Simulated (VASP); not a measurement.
# Rb3Sr2P3 in VASP: further runs

Runs on Rb3Sr2P3. Level: PBE. Tasks: single point.

Program: VASP 6.6.1. These are calculated values, not measurements. Logs are shortened: lines on timing, memory, paths and dates and some standing lists are left out, and cuts for length are marked.

## (1) The cell of the first run

Symmetry: P6/mmm, No. 191, hexagonal system. Conventional cell: a = 7.099 Å, b = 7.099 Å, c = 6.664 Å, α = 90.00°, β = 90.00°, γ = 120.00°. Rb (site symmetry mmm) has 2 P at 3.33 Å and 4 Rb at 3.55 Å and 2 Sr at 3.55 Å within 4.4 Å. Within 4.4 Å of Sr (site symmetry 6/mmm) lie 2 Sr at 3.33 Å and 6 Rb at 3.55 Å. Sr (site symmetry 6/mmm) has 2 Sr at 3.33 Å and 6 P at 3.55 Å within 4.4 Å. P (site symmetry mmm) has 2 Rb at 3.33 Å and 4 P at 3.55 Å and 2 Sr at 3.55 Å within 4.4 Å.

The cell was generated, and may not be a known phase.

## (2) Single point, PBE

INCAR

```
PREC = Accurate ; ENCUT = 500
EDIFF = 1E-6 ; ISMEAR = 0
SIGMA = 0.2 ; LREAL = False
LASPH = True ; NELM = 120
ALGO = Normal ; ISIF = 2
LWAVE = False ; LCHARG = False
GGA = PE ; NBANDS = 41
GGA_COMPAT = False
```

KPOINTS

```
Automatic mesh
0
Gamma
  3 3 3
```

POSCAR

```
Rb3Sr2P3
1.0
    7.0993576944     -0.0000000031      0.0000000000
   -3.5496788445      6.1482241154      0.0000000000
    0.0000000000      0.0000000000      6.6636434353
Rb Sr P
3 2 3
Direct
    0.5000000000      0.0000000000      0.5000000000
    0.0000000000      0.5000000000      0.5000000000
    0.5000000000      0.5000000000      0.5000000000
    0.0000000000      0.0000000000      0.5000000000
    0.0000000000      0.0000000000      0.0000000000
    0.5000000000      0.0000000000      0.0000000000
    0.0000000000      0.5000000000      0.0000000000
    0.5000000000      0.5000000000      0.0000000000
```

Potentials or basis: VASP PAW PBE potentials, release 64 (Rb_sv, Sr_sv, P).

Run with:

```bash
$ cat potpaw_PBE.64/Rb_sv/POTCAR potpaw_PBE.64/Sr_sv/POTCAR potpaw_PBE.64/P/POTCAR > POTCAR
$ mpirun -np 1 vasp_std > vasp.out
```

OUTCAR:

```text
PREC = Accurate
   ENCUT = 500
   EDIFF = 1E-6
   ISMEAR = 0
   LREAL = False
   LASPH = True
   NELM = 120
   ISIF = 2
   GGA = PE

 ion  position               nearest neighbor table
   1  0.500  0.000  0.500-   6 3.33   6 3.33   3 3.55   3 3.55   2 3.55   2 3.55   4 3.55   4 3.55
                             5 4.87   5 4.87   5 4.87   5 4.87
   2  0.000  0.500  0.500-   7 3.33   7 3.33   4 3.55   4 3.55   1 3.55   1 3.55   3 3.55   3 3.55
                             5 4.87   5 4.87   5 4.87   5 4.87
   3  0.500  0.500  0.500-   8 3.33   8 3.33   1 3.55   1 3.55   4 3.55   4 3.55   2 3.55   2 3.55
                             5 4.87   5 4.87   5 4.87   5 4.87
   4  0.000  0.000  0.500-   5 3.33   5 3.33   2 3.55   2 3.55   3 3.55   3 3.55   1 3.55   1 3.55

   5  0.000  0.000  0.000-   4 3.33   4 3.33   7 3.55   7 3.55   8 3.55   8 3.55   6 3.55   6 3.55
                             2 4.87   2 4.87   2 4.87   2 4.87   3 4.87   3 4.87   3 4.87   3 4.87
   6  0.500  0.000  0.000-   1 3.33   1 3.33   5 3.55   5 3.55
   7  0.000  0.500  0.000-   2 3.33   2 3.33   5 3.55   5 3.55
   8  0.500  0.500  0.000-   3 3.33   3 3.33   5 3.55   5 3.55

  LATTYP: Found a hexagonal cell.
 ALAT       =     7.0993576944
 C/A-ratio  =     0.9386262423

  Lattice vectors:

 A1 = (   7.0993576944,  -0.0000000031,   0.0000000000)
 A2 = (  -3.5496788445,   6.1482241154,   0.0000000000)
 A3 = (   0.0000000000,   0.0000000000,   6.6636434353)

Analysis of symmetry for initial positions (statically):
=====================================================================
 Subroutine PRICEL returns:
 Original cell was already a primitive cell.

 Routine SETGRP: Setting up the symmetry group for a
 hexagonal supercell.

 Subroutine GETGRP returns: Found 24 space group operations
 (whereof 24 operations were pure point group operations)
 out of a pool of 24 trial point group operations.

The static configuration has the point symmetry D_6h.

Analysis of symmetry for dynamics (positions and initial velocities):
=====================================================================
 Subroutine PRICEL returns:
 Original cell was already a primitive cell.

 Routine SETGRP: Setting up the symmetry group for a
 hexagonal supercell.

 Subroutine GETGRP returns: Found 24 space group operations
 (whereof 24 operations were pure point group operations)
 out of a pool of 24 trial point group operations.

The dynamic configuration has the point symmetry D_6h.

 Subroutine INISYM returns: Found 24 space group operations
 (whereof 24 operations are pure point group operations),
 and found     1 'primitive' translations

----------------------------------------------------------------------------------------

                                     Primitive cell

  volume of cell :     290.8577

  direct lattice vectors                    reciprocal lattice vectors
     7.099357694 -0.000000003  0.000000000     0.140857813  0.081324296  0.000000000
    -3.549678844  6.148224115  0.000000000     0.000000000  0.162648593  0.000000000
     0.000000000  0.000000000  6.663643435     0.000000000  0.000000000  0.150068054

  length of vectors
     7.099357694  7.099357694  6.663643435     0.162648593  0.162648593  0.150068054

  position of ions in fractional coordinates (direct lattice)
     0.500000000  0.000000000  0.500000000
     0.000000000  0.500000000  0.500000000
     0.500000000  0.500000000  0.500000000
     0.000000000  0.000000000  0.500000000
     0.000000000  0.000000000  0.000000000
     0.500000000  0.000000000  0.000000000
     0.000000000  0.500000000  0.000000000
     0.500000000  0.500000000  0.000000000

  ion indices of the primitive-cell ions
   primitive index   ion index
                 1           1
                 2           2
                 3           3
                 4           4
                 5           5
                 6           6
                 7           7
                 8           8

----------------------------------------------------------------------------------------

 KPOINTS: Automatic mesh

Automatic generation of k-mesh.
 Grid dimensions read from file:
 generate k-points for:    3    3    3

 Generating k-lattice:

  Cartesian coordinates                     Fractional coordinates (reciprocal lattice)
     0.046952604  0.027108099  0.000000000     0.333333333  0.000000000  0.000000000
     0.000000000  0.054216198  0.000000000     0.000000000  0.333333333  0.000000000
     0.000000000  0.000000000  0.050022685     0.000000000  0.000000000  0.333333333

  Length of vectors
     0.054216198  0.054216198  0.050022685

  Shift w.r.t. Gamma in fractional coordinates (k-lattice)
     0.000000000  0.000000000  0.000000000

 Subroutine IBZKPT returns following result:
 ===========================================

 Found      6 irreducible k-points:

 Following reciprocal coordinates:
            Coordinates               Weight
  0.000000  0.000000  0.000000      1.000000
  0.333333  0.000000  0.000000      6.000000
  0.333333  0.333333  0.000000      2.000000
  0.000000  0.000000  0.333333      2.000000
  0.333333  0.000000  0.333333     12.000000
  0.333333  0.333333  0.333333      4.000000
   k-points           NKPTS =      6   k-points in BZ     NKDIM =      6   number of bands    NBANDS=     41
   number of dos      NEDOS =    301   number of ions     NIONS =      8
   total plane-waves  NPLWV = 145800
   dimension x,y,z NGX =    54 NGY =   54 NGZ =   50
   dimension x,y,z NGXF=   108 NGYF=  108 NGZF=  100
   ions per type =               3   2   3
   NGX,Y,Z   is equivalent  to a cutoff of  12.65, 12.65, 12.47 a.u.
   NGXF,Y,Z  is equivalent  to a cutoff of  25.29, 25.29, 24.95 a.u.
 SYSTEM =  unknown system
   PREC   = accura    normal or accurate (medium, high low for compatibility)
   ISTART =      0    job   : 0-new  1-cont  2-samecut
   ICHARG =      2    charge: 1-file 2-atom 10-const
   ISPIN  =      1    spin polarized calculation?
   LNONCOLLINEAR =      F non collinear calculations
   LSORBIT =      F    spin-orbit coupling
   LASPH  =      T    aspherical Exc in radial PAW
   ENCUT  =  500.0 eV  36.75 Ry    6.06 a.u.  12.94 12.94 12.15*2*pi/ulx,y,z
   NELM   =    120;   NELMIN=  2; NELMDL= -5     # of ELM steps
   EDIFF  = 0.1E-05   stopping-criterion for ELM
   LREAL  =      F    real-space projection
   EDIFFG = 0.1E-04   stopping-criterion for IOM
   NSW    =      0    number of steps for IOM
   IBRION =     -1    ionic relax: 0-MD 1-quasi-New 2-CG
   NFREE  =      0    steps in history (QN), initial steepest desc. (CG)
   ISIF   =      2    stress and relaxation
   ISYM   =      2    0-nonsym 1-usesym 2-fastsym
   POTIM  = 0.5000    time-step for ionic-motion
   TEBEG  =    0.0;   TEEND  =   0.0 temperature during run
   PSTRESS=    0.0 pullay stress
   NELECT =      62.0000    total number of electrons
   NUPDOWN=      -1.0000    fix difference up-down
   EMIN   =  10.00;   EMAX   =-10.00  energy-range for DOS
   EFERMI =   0.00;   METHOD = LEGACY
   ISMEAR =     0;   SIGMA  =   0.20  broadening in eV -4-tet -1-fermi 0-gaus
   EFERMI_NEDOS =   21; number of points for ismear=-14 and -15
   IALGO  =     38    algorithm
   IMIX   =      4    mixing-type and parameters
     AMIX     =   0.40;   BMIX     =  1.00
     AMIX_MAG =   1.60;   BMIX_MAG =  1.00
  volume/ion in A,a.u.               =      36.36       245.35
  Fermi-wavevector in a.u.,A,eV,Ry     =   0.977939  1.848037 13.012139  0.956365
  Thomas-Fermi vector in A             =   2.108676
   LORBIT       =      0    0 simple, 1 ext, 2 COOP (PROOUT), +10 PAW based schemes
   GGA     = PE    functional components
   LHFCALC =     F    Hartree Fock is set to
   AEXX    =    0.0000 exact exchange contribution
   IVDW    =     0    specifies the selected vdW correction
   LEPSILON=     F    determine dielectric tensor
   LRPA    =     F    only Hartree local field effects (RPA)
 non-spin polarized calculation
 Gauss-broadening in eV      SIGMA  =   0.20
  energy-cutoff  :      500.00
  volume of cell :      290.86
 maximum number of plane-waves:      7407
 NGX is ok and might be reduce to    54

 number of electron      61.9999999 magnetization

 Free energy of the ion-electron system (eV)
  ---------------------------------------------------
  ext. energy  EPLUGINS =         0.00000000
  ---------------------------------------------------
  free energy    TOTEN  =       -16.67912786 eV

  energy without entropy =      -16.58001704  energy(sigma->0) =      -16.62957245

 E-fermi :   2.2570     XC(G=0):  -8.0767

 val. band max:        2.2010693417   @ k =   0.0000   0.0000   0.0000
 cond. band min:       2.2835309914   @ k =   0.3333   0.3333   0.3333
 fundamental gap:      0.0824616497
 Fermi energy:         2.2569993745

 k-point     1 :       0.0000    0.0000    0.0000
  band No.  band energies     occupation
      1     -35.2248      2.00000
      2     -33.6476      2.00000
      3     -26.5051      2.00000
      4     -26.3512      2.00000
      5     -26.3512      2.00000
      6     -17.3919      2.00000
[... 33 lines left out ...]
     40       4.0935      0.00000
     41       5.5102      0.00000

 k-point     2 :       0.3333    0.0000    0.0000
  band No.  band energies     occupation
      1     -35.2247      2.00000
      2     -33.6475      2.00000
      3     -26.4741      2.00000
      4     -26.3847      2.00000
      5     -26.3515      2.00000
      6     -17.3918      2.00000
[... 33 lines left out ...]
     40       4.3558      0.00000
     41       4.6882      0.00000

 k-point     3 :       0.3333    0.3333    0.0000
  band No.  band energies     occupation
      1     -35.2247      2.00000
      2     -33.6475      2.00000
      3     -26.4303      2.00000
      4     -26.4303      2.00000
      5     -26.3512      2.00000
      6     -17.3917      2.00000
[... 33 lines left out ...]
     40       4.1334      0.00000
     41       4.1334      0.00000

 k-point     4 :       0.0000    0.0000    0.3333
  band No.  band energies     occupation
      1     -35.2239      2.00000
      2     -33.6490      2.00000
      3     -26.5050      2.00000
      4     -26.3512      2.00000
      5     -26.3512      2.00000
      6     -17.3081      2.00000
[... 33 lines left out ...]
     40       4.3448      0.00000
     41       4.6304      0.00000

 k-point     5 :       0.3333    0.0000    0.3333
  band No.  band energies     occupation
      1     -35.2238      2.00000
      2     -33.6490      2.00000
      3     -26.4740      2.00000
      4     -26.3846      2.00000
      5     -26.3515      2.00000
      6     -17.3025      2.00000
[... 33 lines left out ...]
     40       4.2526      0.00000
     41       4.4712      0.00000

 k-point     6 :       0.3333    0.3333    0.3333
  band No.  band energies     occupation
      1     -35.2238      2.00000
      2     -33.6490      2.00000
      3     -26.4302      2.00000
      4     -26.4302      2.00000
      5     -26.3511      2.00000
      6     -17.2962      2.00000
[... 33 lines left out ...]
     40       3.9894      0.00000
     41       4.2351      0.00000

------------------------ aborting loop because EDIFF is reached ----------------------------------------

  FORCE on cell =-STRESS in cart. coord.  units (eV):
  Direction    XX          YY          ZZ          XY          YZ          ZX
  --------------------------------------------------------------------------------------
  -------------------------------------------------------------------------------------
  Total        0.2446790      0.2446790      0.3740054      0.0000000     -0.0000000      0.0000000
  in kB        1.3478041      1.3478041      2.0601935      0.0000000     -0.0000000      0.0000000
  external PRESSURE =       1.5852672 kB  Pullay stress =       0.0000000 kB

 VOLUME and BASIS-vectors are now :
 -----------------------------------------------------------------------------
  energy-cutoff  :      500.00
  volume of cell :      290.86
      direct lattice vectors                 reciprocal lattice vectors
     7.099357694 -0.000000003  0.000000000     0.140857813  0.081324296  0.000000000
    -3.549678844  6.148224115  0.000000000     0.000000000  0.162648593  0.000000000
     0.000000000  0.000000000  6.663643435     0.000000000  0.000000000  0.150068054

 POSITION                                       TOTAL-FORCE (eV/Angst)
 -----------------------------------------------------------------------------------
      3.54968     -0.00000      3.33182        -0.000000      0.000000      0.000000
     -1.77484      3.07411      3.33182        -0.000000      0.000000      0.000000
      1.77484      3.07411      3.33182         0.000000      0.000000      0.000000
      0.00000      0.00000      3.33182        -0.000000      0.000000      0.000000
      0.00000      0.00000      0.00000        -0.000000      0.000000      0.000000
      3.54968     -0.00000      0.00000        -0.000000      0.000000      0.000000
     -1.77484      3.07411      0.00000         0.000000      0.000000      0.000000
      1.77484      3.07411      0.00000         0.000000      0.000000      0.000000
 -----------------------------------------------------------------------------------
    total drift:                                0.000000     -0.000000      0.000000

  FREE ENERGIE OF THE ION-ELECTRON SYSTEM (eV)
  ---------------------------------------------------
  free  energy   TOTEN  =       -16.6791278582 eV

  energy  without entropy=      -16.5800170384  energy(sigma->0) =      -16.62957245
```

Wall time 3.2 min (1 thread of Intel Xeon (Emerald Rapids), shared host); peak memory 0.39 GiB.

What came out:

| Property | Result |
| --- | --- |
| Free energy | -16.6791 eV |
| Pressure | 0.2 GPa |
| Band gap on the k mesh | zero (bands 31 and 32 overlap by 0.55 eV) |

Levels at points of the mesh, in eV from the Fermi level:
```csv
k point,band 28,band 29,band 30,band 31,band 32,band 33,band 34,band 35
"(0.00, 0.00, 0.00)",-1.37,-0.08,-0.08,-0.06,-0.06,0.06,0.11,0.11
```

(Continued in part 2 of 2.)

The gap in the log of VASP goes by the Fermi energy; the results here count the filled bands.